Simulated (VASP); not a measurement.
## Si2Mo: single point with PBE

Si2Mo, a slab with vacuum:

```
Si Mo
1.0
     3.21660    0.00000    0.00000
     0.00000    3.21660    0.00000
     0.00000    0.00000   25.77025
Si Mo
4 2
Direct
  0.00000 0.00000 0.23283
  0.00000 0.00000 0.33044
  0.50000 0.50000 0.37985
  0.50000 0.50000 0.47914
  0.50000 0.50000 0.28017
  0.00000 0.00000 0.43017
```

```
Program                : VASP 6.6.1
Task                   : single point
Functional             : PBE
Potentials or basis    : VASP PAW PBE potentials, release 64 (Si, Mo_sv)
Cutoff                 : 400 eV
k mesh                 : 10 × 10 × 1
Occupations            : methfessel-paxton, width 0.1 eV
Spin                   : no spin polarisation
Dipole correction      : yes
Further INCAR settings : ALGO = Normal; EDIFF = 1e-06; NBANDS = 31; NELMDL = -8
```

```yaml
Largest_force: 0.290 eV/Å
Band_gap_on_the_k_mesh: zero (bands 22 and 23 overlap by 0.73 eV)
```

Forces on the atoms (eV/Å):
```
Si   0.000  0.000  0.026
Si   0.000  0.000  0.075
Si   0.000  0.000  0.127
Si   0.000  0.000 -0.290
Mo   0.000  0.000 -0.126
Mo   0.000  0.000  0.188
```

Levels at points of the mesh, in eV from the Fermi level:
```tsv
k point	band 18	band 19	band 20	band 21	band 22	band 23	band 24	band 25	band 26	band 27
(0.00, 0.00, 0.00)	-1.65	-0.60	-0.60	0.52	0.63	0.87	1.16	1.16	1.61	2.94
(0.50, 0.00, 0.00)	-2.32	-1.71	-1.67	-0.21	-0.19	-0.10	-0.03	2.38	2.41	4.25
(0.50, 0.50, 0.00)	-3.21	-1.75	-1.71	-1.53	-1.53	1.20	1.20	2.45	2.48	4.07
```

Wall time 6.7 min on 1 thread of Intel Xeon 8481C, with other jobs on the host, peak memory 0.34 GiB.
